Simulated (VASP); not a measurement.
LiBe4:

```
CELL_PARAMETERS angstrom
2.56974 0.00000 0.00000
0.00000 3.15452 0.00000
0.00000 0.00000 4.88614
ATOMIC_POSITIONS crystal
Li 0.00000 0.50000 0.50000
Be 0.00000 0.00000 0.30128
Be 0.00000 0.00000 0.69872
Be 0.50000 0.50000 0.00000
Be 0.00000 0.00000 0.00000
```

The cell was generated, and may not be a known phase.

* Program: VASP 6.6.1
* Task: relaxation of cell and atoms
* Functional: PBE
* Potentials or basis: VASP PAW PBE potentials, release 64 (Li_sv, Be)
* Cutoff: 750 eV
* k mesh: 6 × 5 × 3
* Occupations: gaussian, width 0.2 eV
* Spin: no spin polarisation

At the start: pressure 55.5 GPa; volume 7.92 Å³/atom.

Where does the relaxation end?

Over 11 steps the energy falls by 1236.3 meV/atom and the volume is 10.41 Å³/atom (+31.4 %); space group Pmmm (No. 47, to 0.1 Å) before and after.

Step by step:
```tsv
step	energy change (eV)	largest force (eV/Å)	pressure (GPa)	volume (Å³)
1	0.0000	5.8435	55.55	39.61
2	-4.4335	3.6225	4.50	55.97
3	-4.3940	3.4363	8.71	51.80
4	-4.4072	3.7026	4.91	55.63
5	-5.7641	0.5503	-7.86	62.17
6	-5.7700	0.3487	-8.25	62.90
7	-5.7714	0.4532	-8.06	62.50
8	-6.0511	0.2584	-4.27	57.11
9	-6.1094	0.0793	-1.12	54.09
10	-6.1795	0.0067	-0.01	52.36
11	-6.1814	0.0212	0.23	52.04
```

Final structure:
```yaml
crystal:
  lattice:
    - [2.11883, 0.00000, 0.00000]
    - [0.00000, 4.00394, 0.00000]
    - [0.00000, 0.00000, 6.13459]
  atoms:
    - { symbol: Li, position: [0.00000, 0.50000, 0.50000] }
    - { symbol: Be, position: [0.00000, 0.00000, 0.33057] }
    - { symbol: Be, position: [0.00000, 0.00000, 0.66943] }
    - { symbol: Be, position: [0.50000, 0.50000, 0.00000] }
    - { symbol: Be, position: [0.00000, 0.00000, 0.00000] }
```

Caveat: the k points lie up to 0.49 Å⁻¹ apart in the final cell, too coarse for converged energies and pressures of a metal; the volume moved by over 15 % at a fixed basis, so the end points are rough.

The PBE cell relaxation behind this (5 atoms in its input) took 1.7 min of wall time on one MPI rank of Intel Xeon 8481C. Command: `mpirun -np 1 vasp_std > vasp.out`. The host was shared, so the time is rough.
